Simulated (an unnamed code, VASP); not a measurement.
# One calculation of InSe, two programs

The input INCAR:

```
SYSTEM = InSe
  PREC = Accurate
  ENCUT = 600
  EDIFF = 1E-6
  ISMEAR = -1
  SIGMA = 0.05
  LREAL = .False.
  LASPH = .True.
  NELM = 60
  ALGO = Normal
  ISIF = 3
  LWAVE = .False.
  LCHARG = .False.
  GGA = PE
  IBRION = 2
  NSW = 60
  EDIFFG = -0.01
```

The input KPOINTS:

```
Automatic mesh
0
Gamma
  8 8 2
  0 0 0
```

File POSCAR:

```
InSe
1.0
    4.0500000000      0.0000000000      0.0000000000
   -2.0250000000      3.5074028853      0.0000000000
    0.0000000000      0.0000000000     16.9300000000
In Se
4 4
Direct
    0.6666666667      0.3333333333      0.8430000000
    0.3333333333      0.6666666667      0.3430000000
    0.6666666667      0.3333333333      0.6570000000
    0.3333333333      0.6666666667      0.1570000000
    0.6666666667      0.3333333333      0.3980000000
    0.3333333333      0.6666666667      0.8980000000
    0.6666666667      0.3333333333      0.1020000000
    0.3333333333      0.6666666667      0.6020000000
```

File input.yaml:

```yaml
crystal:
  lattice:
    - [4.05, 0.0, 0.0]
    - [-2.025, 3.5074028853, 0.0]
    - [0.0, 0.0, 16.93]
  atoms:
    - { symbol: In, position: [0.6666666667, 0.3333333333, 0.843] }
    - { symbol: In, position: [0.3333333333, 0.6666666667, 0.343] }
    - { symbol: In, position: [0.6666666667, 0.3333333333, 0.657] }
    - { symbol: In, position: [0.3333333333, 0.6666666667, 0.157] }
    - { symbol: Se, position: [0.6666666667, 0.3333333333, 0.398] }
    - { symbol: Se, position: [0.3333333333, 0.6666666667, 0.898] }
    - { symbol: Se, position: [0.6666666667, 0.3333333333, 0.102] }
    - { symbol: Se, position: [0.3333333333, 0.6666666667, 0.602] }
hamiltonian:
  xc: pbe
  pseudopotentials: { kind: paw }
kpoints:
  mp_grid: { grid: [8, 8, 2] }
scf:
  occupations: { method: fermi_dirac, width: 0.05 }
output:
  forces: true
  stress: true
  eigenvalues: true
relax:
  f_tol: 0.01
  max_steps: 40
  cell: { stress_tol: 0.05 }
```

Alike in both runs: task relaxation of cell and atoms; functional PBE; k mesh 8 × 8 × 2; occupations fermi-dirac, width 0.05 eV; no spin polarisation.

|  | VASP | unnamed code |
| --- | --- | --- |
| version | VASP 6.6.1 | unnamed code |
| potentials or method | VASP PAW PBE potentials, release 64 (In_d, Se) | unnamed-code PAW |
| plane-wave cutoff (eV) | 600 | 420 |
| valence electrons in the cell | 76 | 116 |

```csv
,VASP,unnamed code,unnamed code less VASP
"gap on the k mesh at the Fermi level, each at its own relaxed structure (eV)",0.69,0.74,+0.055
relaxed volume (Å³/atom),33.18,33.50,+0.320
relaxed length of the cell vector where the two differ most in proportion (Å),18.356,18.526,+0.1698
```

VASP's potentials hold 76 valence electrons a cell and the unnamed code's 116, so a difference there can come from the potentials and not from the codes.

Noted on the unnamed code's run: the plane-wave basis is chosen anew once the cell has moved, so the energies of steps on either side of that aren't comparable.

How long it took:

- unnamed code: 51 s of wall time on 4 threads of an Arm Neoverse V1, started by `dft run input.yaml --threads 4 --pin off --max-ram 11264MiB --backend cpu --events-out ev --progress --plain --runs-dir out`.

Each run was timed once on a host shared with other jobs, which can slow it. The unnamed code's time covers its whole relaxation, of 9 steps. The unnamed code was a development build. These times show the scale of the cost.
